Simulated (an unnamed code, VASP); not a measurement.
H: VASP beside the unnamed code

INCAR

```
SYSTEM = H
PREC     = Accurate       ! precision mode
ENCUT    = 1230           ! plane-wave cutoff, eV
EDIFF    = 1E-7           ! SCF threshold, eV
ISMEAR   = 0              ! smearing method
SIGMA    = 0.02           ! smearing width, eV
LREAL    = .FALSE.        ! projectors in reciprocal space
LASPH    = .TRUE.         ! aspherical terms in the spheres
NELM     = 120            ! most SCF steps
ALGO     = Normal         ! electronic algorithm
ISIF     = 3              ! what is computed and relaxed
LWAVE    = .FALSE.        ! write WAVECAR
LCHARG   = .FALSE.        ! write CHGCAR
GGA      = PE             ! functional
IBRION   = 2              ! ionic algorithm
NSW      = 70             ! ionic steps
EDIFFG   = -0.02          ! ionic threshold
GGA_COMPAT= .FALSE.      
NELMIN   = 4
```

KPOINTS

```
regular mesh
0
G
  8 8 8
  0 0 0
```

The input POSCAR:

```
H
1.0
   -1.7030551077      1.7030551077      2.1395708916
    1.7030551077     -1.7030551077      2.1395708916
    1.7030551077      1.7030551077     -2.1395708916
H
2
Direct
    0.9122555667      0.9122555667      0.0000000000
    0.0877444333      0.0877444333      0.0000000000
```

Input for the unnamed code:

```yaml
crystal:
  lattice:
    - [-1.7030551077, 1.7030551077, 2.1395708916]
    - [1.7030551077, -1.7030551077, 2.1395708916]
    - [1.7030551077, 1.7030551077, -2.1395708916]
  atoms:
    - { symbol: H, position: [0.9122555667, 0.9122555667, 0.0] }
    - { symbol: H, position: [0.0877444333, 0.0877444333, 0.0] }
basis:
  ecutwfc: 420
kpoints:
  mp_grid: { grid: [8, 8, 8] }
hamiltonian:
  xc: pbe
scf:
  occupations: { method: gaussian, width: 0.02 }
output:
  forces: true
  stress: true
  eigenvalues: true
relax:
  adjacent_minimum: "off"
  f_tol: 0.02
  max_steps: 50
  cell: { stress_tol: 0.03 }
```

Alike in both runs: task relaxation of cell and atoms; functional PBE; k mesh 8 × 8 × 8; occupations gaussian, width 0.02 eV; no spin polarisation.

```csv
,VASP,unnamed code
version,VASP 6.6.1,unnamed code
potentials or method,"VASP PAW PBE potentials, release 64 (H_h), cutoff 1230 eV","scalar-relativistic, plane waves, PAW"
valence electrons in the cell,2,2
```

VASP gave:

* gap on the k mesh at the Fermi level, each at its own relaxed structure (eV): 9.28
* relaxed volume (Å³/atom): 15.58
* relaxed length of the cell vector where the two differ most in proportion (Å): 3.474

Which values does the unnamed code return?

gap on the k mesh at the Fermi level, each at its own relaxed structure (eV): 9.30; relaxed volume (Å³/atom): 15.76; relaxed length of the cell vector where the two differ most in proportion (Å): 3.489.

Noted on VASP's run: the volume moved by over 15 %.

Time and hardware:

|  | VASP | unnamed code |
| --- | --- | --- |
| wall time | not given | 2.8 s |
| run on | 1 core | 2 threads |
| processor | AMD EPYC 9R45 (Zen 5) | Intel Xeon Platinum 8581C (Emerald Rapids) |
| launch command | `mpirun -np 1 vasp_std > vasp.out` | `dft run input.yaml --threads 2 --pin off --max-ram 5120MiB --backend cpu --events-out ev --progress --plain --runs-dir out` |

Each time is that of a single run on a host shared with other jobs, which can slow it. The unnamed code's time covers its whole relaxation, of 11 steps. The unnamed code was a development build. These times show the scale of the cost.
